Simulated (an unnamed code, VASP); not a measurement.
## CsCu2 in VASP and in the unnamed code

```
Cs Cu
1.0
     0.00000    4.01809    4.01809
     4.01809    0.00000    4.01809
     4.01809    4.01809    0.00000
Cs Cu
1 2
Direct
  0.00000 0.00000 0.00000
  0.25000 0.25000 0.25000
  0.75000 0.75000 0.75000
```

Alike in both runs: functional PBE; k mesh 4 × 4 × 4; occupations gaussian, width 0.1 eV; no spin polarisation.

The unnamed code relaxed the structure, and its values are those at the end. VASP's run is a single point on that final structure, the one shown.

|  | VASP | unnamed code |
| --- | --- | --- |
| version | VASP 6.6.1 | unnamed code |
| potentials or method | VASP PAW PBE potentials, release 64 (Cs_sv, Cu) | scalar-relativistic, plane waves, PAW |
| plane-wave cutoff (eV) | 520 | 420 |
| valence electrons in the cell | 31 | 47 |

The unnamed code gave:

```
gap on the k mesh at the Fermi level (eV) : none
pressure (GPa)                            : 0.2
```

Problem. Estimate VASP's values.

Solution. gap on the k mesh at the Fermi level (eV): none; pressure (GPa): 0.1.

A gap of «none» marks a metal or a gap that the smearing closes. The functional is the same, so the differences come from potentials, cutoffs and numerics. VASP's potentials hold 31 valence electrons a cell and the unnamed code's 47, so a difference there can come from the potentials and not from the codes.

Neither program's run includes spin-orbit coupling.

Time and hardware:

- unnamed code: 17 s of wall time on 1 thread of an Arm Neoverse V2, started by `dft run input.yaml --threads 1 --pin off --max-ram 2560MiB --backend cpu --events-out ev --progress --plain --runs-dir out`.

Each run was timed once on a shared host, so it is rough. The unnamed code's time covers its whole relaxation, of 10 steps. The unnamed code was a development build.
